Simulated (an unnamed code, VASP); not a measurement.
## GaW in VASP and in the unnamed code

INCAR

```
SYSTEM = GaW
ALGO = Fast ; EDIFF = 1E-6
EDIFFG = -0.01 ; ENCUT = 600
GGA = PE ; IBRION = 2
ISIF = 3 ; ISMEAR = 0
LASPH = .TRUE. ; LCHARG = .FALSE.
LREAL = .FALSE. ; LWAVE = .FALSE.
NELM = 100 ; NSW = 100
PREC = Accurate ; SIGMA = 0.1
```

Contents of KPOINTS:

```
k-points
0
G
  18 18 18
  0 0 0
```

POSCAR

```
GaW
1.0
    3.1290862048      0.0000000000      0.0000000000
    0.0000000000      3.1290862048      0.0000000000
    0.0000000000      0.0000000000      3.1290862048
Ga W
1 1
Direct
    0.5000000000      0.5000000000      0.5000000000
    0.0000000000      0.0000000000      0.0000000000
```

Input for the unnamed code:

```yaml
crystal:
  lattice:
    - [3.1290862048, 0.0, 0.0]
    - [0.0, 3.1290862048, 0.0]
    - [0.0, 0.0, 3.1290862048]
  atoms:
    - { symbol: Ga, position: [0.5, 0.5, 0.5] }
    - { symbol: W, position: [0.0, 0.0, 0.0] }
basis:
  ecutwfc: 420
kpoints:
  mp_grid: { grid: [18, 18, 18] }
hamiltonian:
  xc: pbe
scf:
  occupations: { method: gaussian, width: 0.1 }
output:
  forces: true
  stress: true
  eigenvalues: true
relax:
  adjacent_minimum: "off"
  f_tol: 0.01
  max_steps: 80
  cell: { stress_tol: 0.05 }
```

Change from the starting cell: species swapped into the ZrRu type (Pm-3m, No. 221).

Alike in both runs: task relaxation of cell and atoms; functional PBE; k mesh 18 × 18 × 18; occupations gaussian, width 0.1 eV; no spin polarisation.

|  | VASP | unnamed code |
| --- | --- | --- |
| version | VASP 6.6.1 | unnamed code |
| potentials or method | VASP PAW PBE potentials, release 64 (Ga_d, W_sv) | scalar-relativistic, plane waves, PAW |
| plane-wave cutoff (eV) | 600 | 420 |
| valence electrons in the cell | 27 | 27 |

VASP gave:

- gap on the k mesh at the Fermi level, each at its own relaxed structure (eV): none
- relaxed volume (Å³/atom): 15.32
- relaxed length of the cell vector where the two differ most in proportion (Å): 3.129

Estimate the unnamed code's values.

gap on the k mesh at the Fermi level, each at its own relaxed structure (eV): none; relaxed volume (Å³/atom): 15.29; relaxed length of the cell vector where the two differ most in proportion (Å): 3.127.

A gap of «none» marks a metal or a gap that the smearing closes.

Neither program's run includes spin-orbit coupling. Noted on VASP's run: the relaxation stopped at its first step, so nothing moved.

How long it took:

|  | VASP | unnamed code |
| --- | --- | --- |
| wall time | not given | 13 s |
| run on | 1 core | 1 thread |
| processor | AMD EPYC 9R45 (Zen 5) | AMD EPYC 9R45 (Zen 5) |
| launch command | `mpirun -np 1 vasp_std > vasp.out` | `dft run input.yaml --threads 1 --pin off --max-ram 2560MiB --backend cpu --events-out ev --progress --plain --runs-dir out` |

Each run was timed once on a host shared with other jobs, which can slow it. The unnamed code's time covers its whole relaxation, of 4 steps. The unnamed code was a development build.
